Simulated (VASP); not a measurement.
# CsAuF3 (Pm-3m) in VASP: a series of runs, part 2 of 2

VASP 6.6.1. The steps go on from the part before.

### Step 3. Single point, LDA

This run uses another cell than the first one, of 16.90 Å³/atom.

INCAR reads:

```
SYSTEM = CsAuF3
PREC = Accurate ; ENCUT = 600
EDIFF = 1E-6 ; ISMEAR = -1
SIGMA = 0.05 ; LREAL = .FALSE.
LASPH = .TRUE. ; NELM = 120
ALGO = Normal ; ISIF = 2
LWAVE = .FALSE. ; LCHARG = .FALSE.
NBANDS = 28 ; GGA_COMPAT = .FALSE.
```

KPOINTS reads:

```
regular mesh
0
G
  4 4 4
  0 0 0
```

POSCAR reads:

```
CsAuF3
1.0
    4.3883355658      0.0000000000      0.0000000000
    0.0000000000      4.3883355658      0.0000000000
    0.0000000000      0.0000000000      4.3883355658
Cs Au F
1 1 3
Direct
    0.0000000000      0.0000000000      0.0000000000
    0.5000000000      0.5000000000      0.5000000000
    0.5000000000      0.5000000000      0.0000000000
    0.0000000000      0.5000000000      0.5000000000
    0.5000000000      0.0000000000      0.5000000000
```

Potentials or basis: VASP PAW LDA potentials, release 64 (Cs_sv, Au, F).

On the command line:

```
$ cat potpaw_LDA.64/Cs_sv/POTCAR potpaw_LDA.64/Au/POTCAR potpaw_LDA.64/F/POTCAR > POTCAR
$ mpirun -np 1 vasp_std > vasp.out
```

OUTCAR:

```text
SYSTEM = CsAuF3
   PREC = Accurate
   ENCUT = 600
   EDIFF = 1E-6
   ISMEAR = -1
   LREAL = .FALSE.
   LASPH = .TRUE.
   NELM = 120
   ISIF = 2

 ion  position               nearest neighbor table
   1  0.000  0.000  0.000-
   2  0.500  0.500  0.500-   3 2.19   4 2.19   5 2.19   3 2.19   5 2.19   4 2.19
   3  0.500  0.500  0.000-   2 2.19   2 2.19
   4  0.000  0.500  0.500-   2 2.19   2 2.19
   5  0.500  0.000  0.500-   2 2.19   2 2.19

  LATTYP: Found a simple cubic cell.
 ALAT       =     4.3883355658

  Lattice vectors:

 A1 = (   4.3883355658,   0.0000000000,   0.0000000000)
 A2 = (   0.0000000000,   4.3883355658,   0.0000000000)
 A3 = (   0.0000000000,   0.0000000000,   4.3883355658)

Analysis of symmetry for initial positions (statically):
=====================================================================
 Subroutine PRICEL returns:
 Original cell was already a primitive cell.

 Routine SETGRP: Setting up the symmetry group for a
 simple cubic supercell.

 Subroutine GETGRP returns: Found 48 space group operations
 (whereof 48 operations were pure point group operations)
 out of a pool of 48 trial point group operations.

The static configuration has the point symmetry O_h .

Analysis of symmetry for dynamics (positions and initial velocities):
=====================================================================
 Subroutine PRICEL returns:
 Original cell was already a primitive cell.

 Routine SETGRP: Setting up the symmetry group for a
 simple cubic supercell.

 Subroutine GETGRP returns: Found 48 space group operations
 (whereof 48 operations were pure point group operations)
 out of a pool of 48 trial point group operations.

The dynamic configuration has the point symmetry O_h .

 Subroutine INISYM returns: Found 48 space group operations
 (whereof 48 operations are pure point group operations),
 and found     1 'primitive' translations

----------------------------------------------------------------------------------------

                                     Primitive cell

  volume of cell :      84.5083

  direct lattice vectors                    reciprocal lattice vectors
     4.388335566  0.000000000  0.000000000     0.227876831  0.000000000  0.000000000
     0.000000000  4.388335566  0.000000000     0.000000000  0.227876831  0.000000000
     0.000000000  0.000000000  4.388335566     0.000000000  0.000000000  0.227876831

  length of vectors
     4.388335566  4.388335566  4.388335566     0.227876831  0.227876831  0.227876831

  position of ions in fractional coordinates (direct lattice)
     0.000000000  0.000000000  0.000000000
     0.500000000  0.500000000  0.500000000
     0.500000000  0.500000000  0.000000000
     0.000000000  0.500000000  0.500000000
     0.500000000  0.000000000  0.500000000

  ion indices of the primitive-cell ions
   primitive index   ion index
                 1           1
                 2           2
                 3           3
                 4           4
                 5           5

----------------------------------------------------------------------------------------

 KPOINTS: regular mesh

Automatic generation of k-mesh.
 Grid dimensions read from file:
 generate k-points for:    4    4    4

 Generating k-lattice:

  Cartesian coordinates                     Fractional coordinates (reciprocal lattice)
     0.056969208  0.000000000  0.000000000     0.250000000  0.000000000  0.000000000
     0.000000000  0.056969208  0.000000000     0.000000000  0.250000000  0.000000000
     0.000000000  0.000000000  0.056969208     0.000000000  0.000000000  0.250000000

  Length of vectors
     0.056969208  0.056969208  0.056969208

  Shift w.r.t. Gamma in fractional coordinates (k-lattice)
     0.000000000  0.000000000  0.000000000

 Subroutine IBZKPT returns following result:
 ===========================================

 Found     10 irreducible k-points:

 Following reciprocal coordinates:
            Coordinates               Weight
  0.000000  0.000000  0.000000      1.000000
  0.250000  0.000000  0.000000      6.000000
  0.500000  0.000000  0.000000      3.000000
  0.250000  0.250000  0.000000     12.000000
  0.500000  0.250000  0.000000     12.000000
  0.500000  0.500000  0.000000      3.000000
  0.250000  0.250000  0.250000      8.000000
  0.500000  0.250000  0.250000     12.000000
  0.500000  0.500000  0.250000      6.000000
  0.500000  0.500000  0.500000      1.000000
   k-points           NKPTS =     10   k-points in BZ     NKDIM =     10   number of bands    NBANDS=     28
   number of dos      NEDOS =    301   number of ions     NIONS =      5
   total plane-waves  NPLWV =  46656
   dimension x,y,z NGX =    36 NGY =   36 NGZ =   36
   dimension x,y,z NGXF=    72 NGYF=   72 NGZF=   72
   ions per type =               1   1   3
   NGX,Y,Z   is equivalent  to a cutoff of  13.64, 13.64, 13.64 a.u.
   NGXF,Y,Z  is equivalent  to a cutoff of  27.28, 27.28, 27.28 a.u.
 SYSTEM =  CsAuF3
   PREC   = accura    normal or accurate (medium, high low for compatibility)
   ISTART =      0    job   : 0-new  1-cont  2-samecut
   ICHARG =      2    charge: 1-file 2-atom 10-const
   ISPIN  =      1    spin polarized calculation?
   LNONCOLLINEAR =      F non collinear calculations
   LSORBIT =      F    spin-orbit coupling
   LASPH  =      T    aspherical Exc in radial PAW
   ENCUT  =  600.0 eV  44.10 Ry    6.64 a.u.   8.76  8.76  8.76*2*pi/ulx,y,z
   NELM   =    120;   NELMIN=  2; NELMDL= -5     # of ELM steps
   EDIFF  = 0.1E-05   stopping-criterion for ELM
   LREAL  =      F    real-space projection
   EDIFFG = 0.1E-04   stopping-criterion for IOM
   NSW    =      0    number of steps for IOM
   IBRION =     -1    ionic relax: 0-MD 1-quasi-New 2-CG
   NFREE  =      0    steps in history (QN), initial steepest desc. (CG)
   ISIF   =      2    stress and relaxation
   ISYM   =      2    0-nonsym 1-usesym 2-fastsym
   POTIM  = 0.5000    time-step for ionic-motion
   TEBEG  =    0.0;   TEEND  =   0.0 temperature during run
   PSTRESS=    0.0 pullay stress
   NELECT =      41.0000    total number of electrons
   NUPDOWN=      -1.0000    fix difference up-down
   EMIN   =  10.00;   EMAX   =-10.00  energy-range for DOS
   EFERMI =   0.00;   METHOD = LEGACY
   ISMEAR =    -1;   SIGMA  =   0.05  broadening in eV -4-tet -1-fermi 0-gaus
   EFERMI_NEDOS =   21; number of points for ismear=-14 and -15
   IALGO  =     38    algorithm
   IMIX   =      4    mixing-type and parameters
     AMIX     =   0.40;   BMIX     =  1.00
     AMIX_MAG =   1.60;   BMIX_MAG =  1.00
  volume/ion in A,a.u.               =      16.90       114.06
  Fermi-wavevector in a.u.,A,eV,Ry     =   1.286381  2.430908 22.514596  1.654776
  Thomas-Fermi vector in A             =   2.418459
   LORBIT       =      0    0 simple, 1 ext, 2 COOP (PROOUT), +10 PAW based schemes
   GGA     = CA    functional components
   LHFCALC =     F    Hartree Fock is set to
   AEXX    =    0.0000 exact exchange contribution
   IVDW    =     0    specifies the selected vdW correction
   LEPSILON=     F    determine dielectric tensor
   LRPA    =     F    only Hartree local field effects (RPA)
 non-spin polarized calculation
  energy-cutoff  :      600.00
  volume of cell :       84.51
 maximum number of plane-waves:      2872
 NGX is ok and might be reduce to    36

 number of electron      40.9999953 magnetization

 Free energy of the ion-electron system (eV)
  ---------------------------------------------------
  ext. energy  EPLUGINS =         0.00000000
  ---------------------------------------------------
  free energy    TOTEN  =       -20.79987566 eV

  energy without entropy =      -20.78824346  energy(sigma->0) =      -20.79405956

 E-fermi :   2.3544     XC(G=0): -10.4437

 val. band max:        2.1098405923   @ k =   0.5000   0.5000   0.2500
 cond. band min:       2.4100207110   @ k =   0.5000   0.2500   0.0000
 fundamental gap:      0.3001801187
 Fermi energy:         2.3544057474

 k-point     1 :       0.0000    0.0000    0.0000
  band No.  band energies     occupation
      1     -20.5008      2.00000
      2     -20.0800      2.00000
      3     -20.0800      2.00000
      4     -17.4689      2.00000
      5      -4.8374      2.00000
      6      -4.8374      2.00000
[... 299 lines left out ...]
     27      12.8123      0.00000
     28      13.3298      0.00000

------------------------ aborting loop because EDIFF is reached ----------------------------------------

  FORCE on cell =-STRESS in cart. coord.  units (eV):
  Direction    XX          YY          ZZ          XY          YZ          ZX
  --------------------------------------------------------------------------------------
  -------------------------------------------------------------------------------------
  Total        0.1034329      0.1034329      0.1034329     -0.0000000      0.0000000     -0.0000000
  in kB        1.9609655      1.9609655      1.9609655     -0.0000000      0.0000000     -0.0000000
  external PRESSURE =       1.9609655 kB  Pullay stress =       0.0000000 kB

 VOLUME and BASIS-vectors are now :
 -----------------------------------------------------------------------------
  energy-cutoff  :      600.00
  volume of cell :       84.51
      direct lattice vectors                 reciprocal lattice vectors
     4.388335566  0.000000000  0.000000000     0.227876831  0.000000000  0.000000000
     0.000000000  4.388335566  0.000000000     0.000000000  0.227876831  0.000000000
     0.000000000  0.000000000  4.388335566     0.000000000  0.000000000  0.227876831

 POSITION                                       TOTAL-FORCE (eV/Angst)
 -----------------------------------------------------------------------------------
      0.00000      0.00000      0.00000         0.000000      0.000000      0.000000
      2.19417      2.19417      2.19417         0.000000      0.000000      0.000000
      2.19417      2.19417      0.00000         0.000000      0.000000      0.000000
      0.00000      2.19417      2.19417         0.000000      0.000000      0.000000
      2.19417      0.00000      2.19417         0.000000      0.000000      0.000000
 -----------------------------------------------------------------------------------
    total drift:                                0.000000      0.000000      0.000000

  FREE ENERGIE OF THE ION-ELECTRON SYSTEM (eV)
  ---------------------------------------------------
  free  energy   TOTEN  =       -20.7998756579 eV

  energy  without entropy=      -20.7882434550  energy(sigma->0) =      -20.79405956
```

It took 30 s on 1 thread of Intel Xeon 8481C, shared host; peak memory 0.19 GiB.

What came out:

```yaml
Free_energy: -20.7999 eV
Pressure: 0.2 GPa
Band_gap_on_the_k_mesh: zero (an odd number of electrons rules out a gap without spin polarisation)
```

Caveat: spin-orbit coupling is left out, which moves the levels of the heavy elements; an odd number of electrons without spin polarisation forces a metal; a magnetic or distorted state may lie lower.

The gap in the log of VASP goes by the Fermi energy; the results here count the filled bands.